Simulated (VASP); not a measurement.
## SiO2: single point with LDA

Crystal: SiO2.

```
Si O
1.0
     4.15497    0.00000    0.00000
     0.00000    4.15497    0.00000
     0.00000    0.00000    2.66136
Si O
2 4
Cartesian
  0.0000 0.0000 0.0000
  2.0775 2.0775 1.3307
  1.2696 1.2696 0.0000
  2.8853 2.8853 0.0000
  0.8078 3.3471 1.3307
  3.3471 0.8078 1.3307
```

* Program: VASP 6.6.1
* Task: single point
* Functional: LDA
* Potentials or basis: VASP PAW LDA potentials, release 64 (Si, O)
* Cutoff: 600 eV
* k mesh: 6 × 6 × 8
* Occupations: gaussian, width 0.02 eV
* Spin: no spin polarisation

* Pressure: 0.6 GPa
* Largest force: 0.034 eV/Å
* Band gap on the k mesh: 5.82 eV

Forces on the atoms (eV/Å):
```
Si   0.000  0.000  0.000
Si   0.000  0.000  0.000
O   -0.024 -0.024  0.000
O    0.024  0.024  0.000
O    0.024 -0.024  0.000
O   -0.024  0.024  0.000
```

Stress tensor (GPa, compression positive):
```
0.31 0.00 0.00
0.00 0.31 0.00
0.00 0.00 1.23
```

Levels at points of the mesh, in eV from the valence-band top:
```tsv
k point	band 14	band 15	band 16	band 17	band 18	band 19
(0.00, 0.00, 0.00)	-0.91	-0.91	0.00	5.82	6.44	8.37
(0.50, 0.00, 0.00)	-2.76	-1.09	-1.09	7.75	7.75	8.93
(0.50, 0.50, 0.00)	-2.77	-2.36	-2.36	7.40	7.40	9.94
(0.00, 0.00, 0.50)	-3.25	-2.77	-2.77	9.07	9.07	12.50
(0.50, 0.00, 0.50)	-2.35	-1.83	-1.83	8.71	8.71	9.87
(0.50, 0.50, 0.50)	-1.80	-1.61	-1.61	7.18	7.18	10.87
```

Run time: 35 s on 1 thread of Intel(R) Xeon(R) Processor (Emerald Rapids), with other jobs on the host, peak memory 0.18 GiB.

A k mesh can miss the band edges.
